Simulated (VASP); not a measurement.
Crystal: AgO2.

```
Ag O
1.0
     0.00000    2.46714    2.46714
     2.46714    0.00000    2.46714
     2.46714    2.46714    0.00000
Ag O
1 2
Direct
  0.00000 0.00000 0.00000
  0.25000 0.25000 0.25000
  0.75000 0.75000 0.75000
```

* Program: VASP 6.6.1
* Task: relaxation of cell and atoms
* Functional: PBEsol
* Potentials or basis: VASP PAW PBE potentials, release 64 (Ag, O)
* Cutoff: 600 eV
* k mesh: 8 × 8 × 8
* Occupations: gaussian, width 0.1 eV
* Spin: no spin polarisation

At the start: pressure 17.1 GPa; volume 10.01 Å³/atom.

How do energy, volume and symmetry change on relaxing?

Over 3 steps the energy falls by 41.1 meV/atom and the volume is 10.85 Å³/atom (+8.4 %); space group Fm-3m (No. 225, to 0.1 Å) before and after.

Step by step:
```tsv
step	energy change (eV)	largest force (eV/Å)	pressure (GPa)	volume (Å³)
1	0.0000	0.0000	17.11	30.03
2	-0.0409	0.0000	-10.27	34.92
3	-0.1232	0.0000	-0.09	32.56
```

Final structure:
```
Ag O
1.0
     0.00000    2.53439    2.53439
     2.53439    0.00000    2.53439
     2.53439    2.53439    0.00000
Ag O
1 2
Direct
  0.00000 0.00000 0.00000
  0.25000 0.25000 0.25000
  0.75000 0.75000 0.75000
```

Caveat: the PAW data sets were made with another functional, which shifts forces and pressure a little; an odd number of electrons without spin polarisation forces a metal; a magnetic or distorted state may lie lower.

Time and hardware: the PBEsol cell relaxation behind this (3 atoms in its input) took 43 s on one MPI rank of Intel Xeon (Emerald Rapids). The command was `mpirun -np 1 vasp_std > vasp.out`. The host was shared with other jobs, which can slow a run.
